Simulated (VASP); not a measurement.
# LiZrP (P4/nmm) in VASP: single point with LDA

Aim: the single point of LiZrP with LDA.

Everything below comes from runs of VASP 6.6.1. Logs are shortened: lines on timing, memory, paths and dates and some standing lists are left out, and cuts for length are marked.

## (1) The cell of the first run

The structure is tetragonal, space group P4/nmm (No. 129). The conventional cell has a = 3.884 Å, b = 3.884 Å, c = 6.477 Å, α = 90.00°, β = 90.00°, γ = 90.00°. Within 3.2 Å of Zr (site symmetry -4m2) lie 4 P at 2.40 Å and 4 Zr at 2.75 Å and 4 Li at 2.94 Å. Li (site symmetry 4mm) has 6 P at 2.85 to 3.63 Å and 4 Zr at 2.94 Å and 8 Li at 3.43 to 3.88 Å within 3.9 Å. Within 3.2 Å of P (site symmetry 4mm) lie 4 Zr at 2.40 Å and 5 Li at 2.85 to 2.86 Å.

## (2) Single point, LDA

The input, INCAR:

```
SYSTEM = LiZrP
PREC = Accurate
ENCUT = 750
EDIFF = 1E-6
ISMEAR = -1
SIGMA = 0.0114
LREAL = .FALSE.
LASPH = .TRUE.
NELM = 120
ALGO = Normal
ISIF = 2
LWAVE = .FALSE.
LCHARG = .FALSE.
GGA = CA
NBANDS = 29
GGA_COMPAT = .FALSE.
```

The input, KPOINTS:

```
regular mesh
0
G
  9 9 5
  0 0 0
```

The input, POSCAR:

```
LiZrP
1.0
    3.8838550000      0.0000000000      0.0000000000
    0.0000000000      3.8838550000      0.0000000000
    0.0000000000      0.0000000000      6.4770290000
Zr Li P
2 2 2
Direct
    0.0000000000      0.0000000000      0.0000000000
    0.5000000000      0.5000000000      0.0000000000
    0.5000000000      0.0000000000      0.6590000000
    0.0000000000      0.5000000000      0.3410000000
    0.5000000000      0.0000000000      0.2190000000
    0.0000000000      0.5000000000      0.7810000000
```

Potentials or basis: VASP PAW LDA potentials, release 64 (Zr_sv, Li_sv, P).

The run is started by

```sh
> cat potpaw_LDA.64/Zr_sv/POTCAR potpaw_LDA.64/Li_sv/POTCAR potpaw_LDA.64/P/POTCAR > POTCAR
> mpirun -np 1 vasp_std > vasp.out
```

OUTCAR:

```text
SYSTEM = LiZrP
   PREC = Accurate
   ENCUT = 750
   EDIFF = 1E-6
   ISMEAR = -1
   LREAL = .FALSE.
   LASPH = .TRUE.
   NELM = 120
   ISIF = 2
   GGA = CA

 ion  position               nearest neighbor table
   1  0.000  0.000  0.000-   5 2.40   6 2.40   6 2.40   5 2.40   2 2.75   2 2.75   2 2.75   2 2.75
                             3 2.94   3 2.94   4 2.94   4 2.94
   2  0.500  0.500  0.000-   5 2.40   6 2.40   5 2.40   6 2.40   1 2.75   1 2.75   1 2.75   1 2.75
                             3 2.94   4 2.94   3 2.94   4 2.94
   3  0.500  0.000  0.659-   1 2.94   2 2.94   2 2.94   1 2.94
   4  0.000  0.500  0.341-   1 2.94   2 2.94   1 2.94   2 2.94
   5  0.500  0.000  0.219-   1 2.40   2 2.40   2 2.40   1 2.40
   6  0.000  0.500  0.781-   1 2.40   2 2.40   1 2.40   2 2.40

  LATTYP: Found a simple tetragonal cell.
 ALAT       =     3.8838550000
 C/A-ratio  =     1.6676804361

  Lattice vectors:

 A1 = (   3.8838550000,   0.0000000000,   0.0000000000)
 A2 = (   0.0000000000,   3.8838550000,   0.0000000000)
 A3 = (   0.0000000000,   0.0000000000,   6.4770290000)

Analysis of symmetry for initial positions (statically):
=====================================================================
 Subroutine PRICEL returns:
 Original cell was already a primitive cell.

 Routine SETGRP: Setting up the symmetry group for a
 simple tetragonal supercell.

 Subroutine GETGRP returns: Found 16 space group operations
 (whereof  8 operations were pure point group operations)
 out of a pool of 16 trial point group operations.

The static configuration has the point symmetry D_2d.
 The point group associated with its full space group is D_4h.

Analysis of symmetry for dynamics (positions and initial velocities):
=====================================================================
 Subroutine PRICEL returns:
 Original cell was already a primitive cell.

 Routine SETGRP: Setting up the symmetry group for a
 simple tetragonal supercell.

 Subroutine GETGRP returns: Found 16 space group operations
 (whereof  8 operations were pure point group operations)
 out of a pool of 16 trial point group operations.

The dynamic configuration has the point symmetry D_2d.
 The point group associated with its full space group is D_4h.

 Subroutine INISYM returns: Found 16 space group operations
 (whereof  8 operations are pure point group operations),
 and found     1 'primitive' translations

----------------------------------------------------------------------------------------

                                     Primitive cell

  volume of cell :      97.7016

  direct lattice vectors                    reciprocal lattice vectors
     3.883855000  0.000000000  0.000000000     0.257476142  0.000000000  0.000000000
     0.000000000  3.883855000  0.000000000     0.000000000  0.257476142  0.000000000
     0.000000000  0.000000000  6.477029000     0.000000000  0.000000000  0.154391774

  length of vectors
     3.883855000  3.883855000  6.477029000     0.257476142  0.257476142  0.154391774

  position of ions in fractional coordinates (direct lattice)
     0.000000000  0.000000000  0.000000000
     0.500000000  0.500000000  0.000000000
     0.500000000  0.000000000  0.659000000
     0.000000000  0.500000000  0.341000000
     0.500000000  0.000000000  0.219000000
     0.000000000  0.500000000  0.781000000

  ion indices of the primitive-cell ions
   primitive index   ion index
                 1           1
                 2           2
                 3           3
                 4           4
                 5           5
                 6           6

----------------------------------------------------------------------------------------

 KPOINTS: regular mesh

Automatic generation of k-mesh.
 Grid dimensions read from file:
 generate k-points for:    9    9    5

 Generating k-lattice:

  Cartesian coordinates                     Fractional coordinates (reciprocal lattice)
     0.028608460  0.000000000  0.000000000     0.111111111  0.000000000  0.000000000
     0.000000000  0.028608460  0.000000000     0.000000000  0.111111111  0.000000000
     0.000000000  0.000000000  0.030878355     0.000000000  0.000000000  0.200000000

  Length of vectors
     0.028608460  0.028608460  0.030878355

  Shift w.r.t. Gamma in fractional coordinates (k-lattice)
     0.000000000  0.000000000  0.000000000

 Subroutine IBZKPT returns following result:
 ===========================================

 Found     45 irreducible k-points:

 Following reciprocal coordinates:
            Coordinates               Weight
  0.000000  0.000000  0.000000      1.000000
  0.111111  0.000000  0.000000      4.000000
  0.222222  0.000000  0.000000      4.000000
  0.333333  0.000000  0.000000      4.000000
  0.444444  0.000000  0.000000      4.000000
  0.111111  0.111111  0.000000      4.000000
[... 16 lines left out ...]
  0.333333  0.111111  0.200000     16.000000
  0.444444  0.111111  0.200000     16.000000
 [... further k-points ...]
   k-points           NKPTS =     45   k-points in BZ     NKDIM =     45   number of bands    NBANDS=     29
   number of dos      NEDOS =    301   number of ions     NIONS =      6
   total plane-waves  NPLWV =  77760
   dimension x,y,z NGX =    36 NGY =   36 NGZ =   60
   dimension x,y,z NGXF=    72 NGYF=   72 NGZF=  120
   ions per type =               2   2   2
   NGX,Y,Z   is equivalent  to a cutoff of  15.41, 15.41, 15.40 a.u.
   NGXF,Y,Z  is equivalent  to a cutoff of  30.82, 30.82, 30.80 a.u.
 SYSTEM =  LiZrP
   PREC   = accura    normal or accurate (medium, high low for compatibility)
   ISTART =      0    job   : 0-new  1-cont  2-samecut
   ICHARG =      2    charge: 1-file 2-atom 10-const
   ISPIN  =      1    spin polarized calculation?
   LNONCOLLINEAR =      F non collinear calculations
   LSORBIT =      F    spin-orbit coupling
   LASPH  =      T    aspherical Exc in radial PAW
   ENCUT  =  750.0 eV  55.12 Ry    7.42 a.u.   8.67  8.67 14.46*2*pi/ulx,y,z
   NELM   =    120;   NELMIN=  2; NELMDL= -5     # of ELM steps
   EDIFF  = 0.1E-05   stopping-criterion for ELM
   LREAL  =      F    real-space projection
   EDIFFG = 0.1E-04   stopping-criterion for IOM
   NSW    =      0    number of steps for IOM
   IBRION =     -1    ionic relax: 0-MD 1-quasi-New 2-CG
   NFREE  =      0    steps in history (QN), initial steepest desc. (CG)
   ISIF   =      2    stress and relaxation
   ISYM   =      2    0-nonsym 1-usesym 2-fastsym
   POTIM  = 0.5000    time-step for ionic-motion
   TEBEG  =    0.0;   TEEND  =   0.0 temperature during run
   PSTRESS=    0.0 pullay stress
   NELECT =      40.0000    total number of electrons
   NUPDOWN=      -1.0000    fix difference up-down
   EMIN   =  10.00;   EMAX   =-10.00  energy-range for DOS
   EFERMI =   0.00;   METHOD = LEGACY
   ISMEAR =    -1;   SIGMA  =   0.01  broadening in eV -4-tet -1-fermi 0-gaus
   EFERMI_NEDOS =   21; number of points for ismear=-14 and -15
   IALGO  =     38    algorithm
   IMIX   =      4    mixing-type and parameters
     AMIX     =   0.40;   BMIX     =  1.00
     AMIX_MAG =   1.60;   BMIX_MAG =  1.00
  volume/ion in A,a.u.               =      16.28       109.89
  Fermi-wavevector in a.u.,A,eV,Ry     =   1.215610  2.297170 20.105428  1.477707
  Thomas-Fermi vector in A             =   2.350991
   LORBIT       =      0    0 simple, 1 ext, 2 COOP (PROOUT), +10 PAW based schemes
   GGA     = CA    functional components
   LHFCALC =     F    Hartree Fock is set to
   AEXX    =    0.0000 exact exchange contribution
   IVDW    =     0    specifies the selected vdW correction
   LEPSILON=     F    determine dielectric tensor
   LRPA    =     F    only Hartree local field effects (RPA)
 non-spin polarized calculation
  energy-cutoff  :      750.00
  volume of cell :       97.70
 maximum number of plane-waves:      4593
 NGX is ok and might be reduce to    36

 number of electron      40.0000008 magnetization

 Free energy of the ion-electron system (eV)
  ---------------------------------------------------
  ext. energy  EPLUGINS =         0.00000000
  ---------------------------------------------------
  free energy    TOTEN  =       -36.87000944 eV

  energy without entropy =      -36.86798869  energy(sigma->0) =      -36.86899906

 E-fermi :   7.1869     XC(G=0): -10.3572

 val. band max:        7.1738601510   @ k =   0.4444   0.1111   0.2000
 cond. band min:       7.1874280020   @ k =   0.3333   0.0000   0.2000
 fundamental gap:      0.0135678511
 Fermi energy:         7.1869205069

 k-point     1 :       0.0000    0.0000    0.0000
  band No.  band energies     occupation
      1     -40.5103      2.00000
      2     -39.9369      2.00000
      3     -38.0591      2.00000
      4     -38.0564      2.00000
      5     -19.5438      2.00000
      6     -19.5438      2.00000
[... 21 lines left out ...]
     28      13.2042      0.00000
     29      13.6315      0.00000

 k-point     2 :       0.1111    0.0000    0.0000
  band No.  band energies     occupation
      1     -40.4931      2.00000
      2     -39.9543      2.00000
      3     -38.0590      2.00000
      4     -38.0564      2.00000
      5     -19.5121      2.00000
      6     -19.4977      2.00000
[... 21 lines left out ...]
     28      13.1314      0.00000
     29      13.8447      0.00000

 k-point     3 :       0.2222    0.0000    0.0000
  band No.  band energies     occupation
      1     -40.4437      2.00000
      2     -40.0043      2.00000
      3     -38.0586      2.00000
      4     -38.0566      2.00000
      5     -19.4145      2.00000
      6     -19.3631      2.00000
[... 638 lines left out ...]
      5     -19.5174      2.00000
      6     -18.9362      2.00000
[... 21 lines left out ...]
     28      12.3410      0.00000
     29      12.6720      0.00000

 k-point    24 :       0.4444    0.1111    0.2000
  band No.  band energies     occupation
      1     -40.2703      2.00000
      2     -40.1766      2.00000
      3     -38.0577      2.00000
      4     -38.0572      2.00000
      5     -19.3343      2.00000
      6     -19.0679      2.00000
[... 21 lines left out ...]
     28      12.1487      0.00000
     29      12.6585      0.00000

 [... further k-points ...]

------------------------ aborting loop because EDIFF is reached ----------------------------------------

  FORCE on cell =-STRESS in cart. coord.  units (eV):
  Direction    XX          YY          ZZ          XY          YZ          ZX
  --------------------------------------------------------------------------------------
  -------------------------------------------------------------------------------------
  Total       20.0571526     20.0571526     12.9915722      0.0000000      0.0000000      0.0000000
  in kB      328.9107014    328.9107014    213.0445540      0.0000000      0.0000000      0.0000000
  external PRESSURE =     290.2886523 kB  Pullay stress =       0.0000000 kB

 VOLUME and BASIS-vectors are now :
 -----------------------------------------------------------------------------
  energy-cutoff  :      750.00
  volume of cell :       97.70
      direct lattice vectors                 reciprocal lattice vectors
     3.883855000  0.000000000  0.000000000     0.257476142  0.000000000  0.000000000
     0.000000000  3.883855000  0.000000000     0.000000000  0.257476142  0.000000000
     0.000000000  0.000000000  6.477029000     0.000000000  0.000000000  0.154391774

 POSITION                                       TOTAL-FORCE (eV/Angst)
 -----------------------------------------------------------------------------------
      0.00000      0.00000      0.00000         0.000000     -0.000000      0.000000
      1.94193      1.94193      0.00000         0.000000      0.000000      0.000000
      1.94193      0.00000      4.26836        -0.000000     -0.000000     -0.829700
      0.00000      1.94193      2.20867         0.000000     -0.000000      0.829700
      1.94193      0.00000      1.41847         0.000000     -0.000000      4.430815
      0.00000      1.94193      5.05856        -0.000000      0.000000     -4.430815
 -----------------------------------------------------------------------------------
    total drift:                                0.000000      0.000000     -0.000000

  FREE ENERGIE OF THE ION-ELECTRON SYSTEM (eV)
  ---------------------------------------------------
  free  energy   TOTEN  =       -36.8700094354 eV

  energy  without entropy=      -36.8679886919  energy(sigma->0) =      -36.86899906
```

Run time: 3 min. Hardware: 1 thread of Intel Xeon Platinum 8375C at 2.90GHz (Ice Lake), shared host; peak memory 0.34 GiB.

Results:

```yaml
Free_energy: -36.8700 eV
Pressure: 29.0 GPa
Largest_force: 4.431 eV/Å
Band_gap_on_the_k_mesh: zero (bands 20 and 21 overlap by 1.43 eV)
```

Forces on the atoms (eV/Å):
```
Zr   0.000  0.000  0.000
Zr   0.000  0.000  0.000
Li   0.000  0.000 -0.830
Li   0.000  0.000  0.830
P    0.000  0.000  4.431
P    0.000  0.000 -4.431
```

Caveat: the stress differs along the axes, from 21 to 33 GPa; forces of over 1 eV/Å act on the atoms, so gaps and moduli don't describe the material at rest.
